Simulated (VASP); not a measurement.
Crystal: I.

```
I
1.0
     3.87144   -2.32244    0.00000
     3.87144    2.32244    0.00000
     0.00000    0.00000    9.86407
I
4
Direct
  0.84527 0.15473 0.88001
  0.34527 0.65473 0.61999
  0.15473 0.84527 0.11999
  0.65473 0.34527 0.38001
```

Base run:

| Item | Value |
| --- | --- |
| Program | VASP 6.6.1 |
| Functional | PBE |
| Potentials or basis | VASP PAW PBE potentials, release 64 (I) |
| Cutoff | 520 eV |
| k mesh | 6 × 6 × 4 |
| Occupations | gaussian, width 0.01 eV |
| Spin | no spin polarisation |

Its results: band gap on the k mesh 1.03 eV (least direct gap 1.11 eV); pressure 0.5 GPa; largest force 0.201 eV/Å.

The run is repeated on the same cell with these changes: functional from PBE to r2SCAN; k mesh from 6 × 6 × 4 to 6 × 6 × 2. What comes out?

Band gap on the k mesh 1.23 eV (least direct gap 1.31 eV); pressure -0.1 GPa; largest force 0.004 eV/Å.

Several settings changed at once.

Caveats: spin-orbit coupling is left out, which moves the levels of the heavy elements; the PAW data sets were made with another functional, which shifts forces and pressure a little (at least some runs).

A k mesh can miss the band edges.

Wall times with 4 atoms in the input: PBE single point, 2.2 min; r2SCAN single point, 5.2 min. They ran on one MPI rank of Intel Xeon 8259CL. Launch command: `mpirun -np 1 vasp_std > vasp.out`. This isn't a like-for-like benchmark. The hosts were shared with other jobs.
